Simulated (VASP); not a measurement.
Set up this calculation in VASP 6.6.1, as the native input.

```yaml
Task: single point
Functional: PBEsol
Potentials_or_basis: VASP PAW PBE potentials, release 64 (Li_sv, O, S)
Cutoff: 750 eV
k_mesh: 1 × 1 × 1, shifted
Occupations: fermi-dirac, width 0.05 eV
Spin: no spin polarisation
Dipole_correction: no
Further_INCAR_settings: LREAL = Auto; ALGO = Normal; EDIFF = 1e-06; NBANDS = 246; ISYM = 0
```

The structure of Li16SO7 lies in POSCAR:

```
Li16SO7
1.0
    9.4608835619      0.0000000000      0.0000000000
    0.0000000000      9.4608835619      0.0000000000
    0.0000000000      0.0000000000      9.4608835619
Li O S
64 28 4
Direct
    0.3761990000      0.1248580000      0.1253940000
    0.3730110000      0.1248850000      0.6255380000
    0.4016930000      0.6247560000      0.1254030000
    0.3761660000      0.6247310000      0.6254940000
    0.8732870000      0.1250050000      0.1254950000
    0.8762850000      0.1249710000      0.6255960000
    0.8476580000      0.6248820000      0.1255560000
    0.8732590000      0.6248690000      0.6256470000
    0.1247310000      0.3478030000      0.1255430000
    0.1246910000      0.3734120000      0.6256390000
    0.1245930000      0.9018360000      0.1254190000
    0.1246140000      0.8763130000      0.6255140000
    0.6248290000      0.3734470000      0.1254940000
    0.6247800000      0.3764390000      0.6255930000
    0.6246840000      0.8763540000      0.1254140000
    0.6247330000      0.8731610000      0.6255530000
    0.1245920000      0.1248710000      0.3770010000
    0.1246820000      0.1250040000      0.8741010000
    0.1245900000      0.6247660000      0.4025140000
    0.1247520000      0.6248840000      0.8484800000
    0.6247180000      0.1248900000      0.3738330000
    0.6247850000      0.1249570000      0.8770930000
    0.6246780000      0.6247430000      0.3769990000
    0.6248370000      0.6248360000      0.8740960000
    0.1249040000      0.1249380000      0.1257180000
    0.1249620000      0.1249820000      0.6256470000
    0.1249200000      0.6251600000      0.1257490000
    0.1248630000      0.6250590000      0.6256000000
    0.6248250000      0.1250170000      0.1258240000
    0.6247740000      0.1249680000      0.6256030000
    0.6247730000      0.6251080000      0.1257140000
    0.6248020000      0.6251900000      0.6256420000
    0.3913070000      0.3580750000      0.3921200000
    0.3776930000      0.3720700000      0.8727190000
    0.3774850000      0.8776640000      0.3782980000
    0.3913290000      0.8914520000      0.8586900000
    0.8718910000      0.3720560000      0.3785200000
    0.8581600000      0.3582710000      0.8589810000
    0.8578880000      0.8914590000      0.3921660000
    0.8719130000      0.8778210000      0.8727520000
    0.3901730000      0.3597280000      0.1139060000
    0.3752060000      0.3747300000      0.6279330000
    0.3900390000      0.8902500000      0.1374860000
    0.3751100000      0.8752990000      0.6232040000
    0.8596730000      0.3598740000      0.1377120000
    0.8745830000      0.3748200000      0.6234340000
    0.8595100000      0.8903910000      0.1139290000
    0.8745580000      0.8754320000      0.6279520000
    0.3750900000      0.1225990000      0.3759310000
    0.3751970000      0.1272790000      0.8753760000
    0.3900310000      0.6368760000      0.3908700000
    0.3901910000      0.6133040000      0.8603330000
    0.8745400000      0.1272830000      0.3760200000
    0.8745850000      0.1227610000      0.8754080000
    0.8595190000      0.6132810000      0.3909990000
    0.8596820000      0.6370650000      0.8604910000
    0.1130680000      0.3597400000      0.3909880000
    0.1368810000      0.3598790000      0.8604920000
    0.1366390000      0.8902640000      0.3908880000
    0.1130840000      0.8903870000      0.8603400000
    0.6270960000      0.3747450000      0.3760250000
    0.6226060000      0.3747960000      0.8754090000
    0.6223880000      0.8752970000      0.3759370000
    0.6271110000      0.8754180000      0.8753890000
    0.9955910000      0.0082800000      0.9964130000
    0.9992450000      0.0050310000      0.5056840000
    0.9955810000      0.4957680000      0.5089250000
    0.5048550000      0.0050300000      0.0000740000
    0.4996200000      0.9998050000      0.5004460000
    0.5081090000      0.4957720000      0.9964010000
    0.5048430000      0.4994340000      0.5056670000
    0.2540380000      0.2416760000      0.9963970000
    0.2502590000      0.2448400000      0.5056590000
    0.2539280000      0.7541130000      0.5088270000
    0.7447650000      0.2449370000      0.0001780000
    0.7498570000      0.2500490000      0.5005630000
    0.7415020000      0.7542160000      0.9964060000
    0.7446550000      0.7504460000      0.5056720000
    0.2539280000      0.0081890000      0.2547540000
    0.2502670000      0.0050130000      0.7454760000
    0.2540340000      0.4957550000      0.7423150000
    0.7446570000      0.0050260000      0.2510930000
    0.7498750000      0.9999210000      0.7507010000
    0.7414920000      0.4957640000      0.2548590000
    0.7447610000      0.4995330000      0.7455810000
    0.9955740000      0.2416780000      0.2548610000
    0.9993590000      0.2449320000      0.7455870000
    0.9955800000      0.7542090000      0.7423220000
    0.5048420000      0.2448490000      0.2510790000
    0.4997410000      0.2500470000      0.7506850000
    0.5079980000      0.7541190000      0.2547540000
    0.5048450000      0.7504430000      0.7454780000
    0.9917110000      0.4918870000      0.9925370000
    0.2579240000      0.7581060000      0.9924010000
    0.2579060000      0.4917750000      0.2587220000
    0.9915740000      0.7581090000      0.2587510000
```

One way to write it, as run:

INCAR

```
  PREC = Accurate
  ENCUT = 750
  EDIFF = 1E-6
  ISMEAR = -1
  SIGMA = 0.05
  LREAL = Auto
  LASPH = T
  NELM = 120
  ALGO = Normal
  ISIF = 2
  LWAVE = F
  LCHARG = T
  GGA = PS
  LELF = T
  LVHAR = T
  ISYM = 0
  NBANDS = 246
  GGA_COMPAT = F
```

KPOINTS

```
Automatic mesh
0
Gamma
  1 1 1
  0.25 0.25 0.25
```

Potentials or basis: VASP PAW PBE potentials, release 64 (Li_sv, O, S).

Launch:

```sh
$ cat potpaw_PBE.64/Li_sv/POTCAR potpaw_PBE.64/O/POTCAR potpaw_PBE.64/S/POTCAR > POTCAR
$ mpirun -np 1 vasp_std > vasp.out
```

It gave:

The pressure is 0.0 GPa. The largest force is 0.033 eV/Å and the band gap on the k mesh is 4.69 eV.

Caveat: the PAW data sets were made with another functional, which shifts forces and pressure a little; a shifted mesh leaves out Γ, where band edges can lie.

Run time: 110 min on 1 thread of Intel Xeon 8259CL, with other jobs on the host, peak memory 1.9 GiB.
